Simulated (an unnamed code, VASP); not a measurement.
## One calculation of InP, two programs

File INCAR:

```
SYSTEM = InP
PREC = Accurate
ENCUT = 520
EDIFF = 1E-6
ISMEAR = 0
SIGMA = 0.05
LREAL = .FALSE.
LASPH = .TRUE.
NELM = 60
ALGO = Normal
ISIF = 2
LWAVE = .FALSE.
LCHARG = .TRUE.
LELF = .TRUE.
LVHAR = .TRUE.
NBANDS = 16
```

KPOINTS

```
Automatic mesh
0
G
  12 12 12
  0 0 0
```

POSCAR

```
InP
1.0
    0.0000000000      2.9643938883      2.9643938883
    2.9643938883      0.0000000000      2.9643938883
    2.9643938883      2.9643938883      0.0000000000
In P
1 1
Direct
    0.0000000000      0.0000000000      0.0000000000
    0.7500000000      0.7500000000      0.7500000000
```

Input for the unnamed code:

```yaml
crystal:
  lattice:
    - [0.0, 2.9643938883, 2.9643938883]
    - [2.9643938883, 0.0, 2.9643938883]
    - [2.9643938883, 2.9643938883, 0.0]
  atoms:
    - { symbol: In, position: [0.0, 0.0, 0.0] }
    - { symbol: P, position: [0.75, 0.75, 0.75] }
basis:
  ecutwfc: 420
kpoints:
  mp_grid: { grid: [12, 12, 12] }
hamiltonian:
  xc: lda
  pseudopotentials: { kind: paw, paw: { folder: soft_1 } }
scf:
  occupations: { method: gaussian, width: 0.05 }
output:
  forces: true
  stress: true
  eigenvalues: true
```

Alike in both runs: task single point; functional LDA; k mesh 12 × 12 × 12; occupations gaussian, width 0.05 eV; no spin polarisation.

|  | VASP | unnamed code |
| --- | --- | --- |
| version | VASP 6.6.1 | unnamed code |
| potentials or method | VASP PAW LDA potentials, release 64 (In_d, P), cutoff 520 eV | scalar-relativistic, plane waves, PAW |
| valence electrons in the cell | 18 | 18 |

|  | VASP | unnamed code | unnamed code less VASP |
| --- | --- | --- | --- |
| gap on the k mesh at the Fermi level (eV) | 0.32 | 0.29 | -0.031 |
| least direct gap on the mesh (eV) | 0.32 | 0.29 | -0.031 |
| pressure (GPa) | -3.3 | -3.3 | -0.01 |

LDA's correlation is that of Perdew and Zunger in VASP and of Perdew and Wang (1992) in the unnamed code.

How long it took:

|  | unnamed code | VASP |
| --- | --- | --- |
| wall time | 2.4 s | not given |
| run on | 1 thread | 1 core |
| processor | Intel Xeon 6975P-C (Granite Rapids) | Intel Xeon Platinum 8259CL (Skylake/Cascade Lake) |
| launch command | `dft run input.yaml --threads 1 --pin off --max-ram 2048MiB --backend cpu --events-out ev --progress --plain --runs-dir out` | `mpirun -np 1 vasp_std > vasp.out` |

Each run was timed once on a host shared with other jobs, which can slow it. A run may also have computed things that aren't shown. The unnamed code was a development build.
